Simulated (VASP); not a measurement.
Ca, 1 atom in the cell. The structure is cubic, space group Im-3m (No. 229). The conventional cell has a = 4.295 Å, b = 4.295 Å, c = 4.295 Å, α = 90.00°, β = 90.00°, γ = 90.00°. Within 4.9 Å of Ca (site symmetry m-3m) lie 14 Ca at 3.72 to 4.30 Å. This isn't the form of Ca at room conditions, which is fcc.

| Quantity | Value |
| --- | --- |
| Program | VASP 6.6.1 |
| Task | single point |
| Functional | PBE |
| Potentials or basis | VASP PAW PBE potentials, release 64 (Ca_sv) |
| Cutoff | 520 eV |
| k mesh | 18 × 18 × 18 |
| Occupations | fermi-dirac, width 0.0612256 eV |
| Spin | no spin polarisation |
| Dipole correction | no |
| Further INCAR settings | ALGO = Normal; EDIFF = 1e-07; NBANDS = 11 |

Potentials or basis: VASP PAW PBE potentials, release 64 (Ca_sv).

Command:

```bash
$ cat potpaw_PBE.64/Ca_sv/POTCAR > POTCAR
$ mpirun -np 1 vasp_std > vasp.out
```

Hardware: 1 thread of Intel(R) Xeon(R) 6975P-C (Granite Rapids), with other jobs on the host.

Q: How long does it take, and how much memory?

A: Run time: 30 s on 1 thread of Intel(R) Xeon(R) 6975P-C (Granite Rapids), with other jobs on the host, peak memory 0.21 GiB. Counts: scf iterations 13, k points 195.
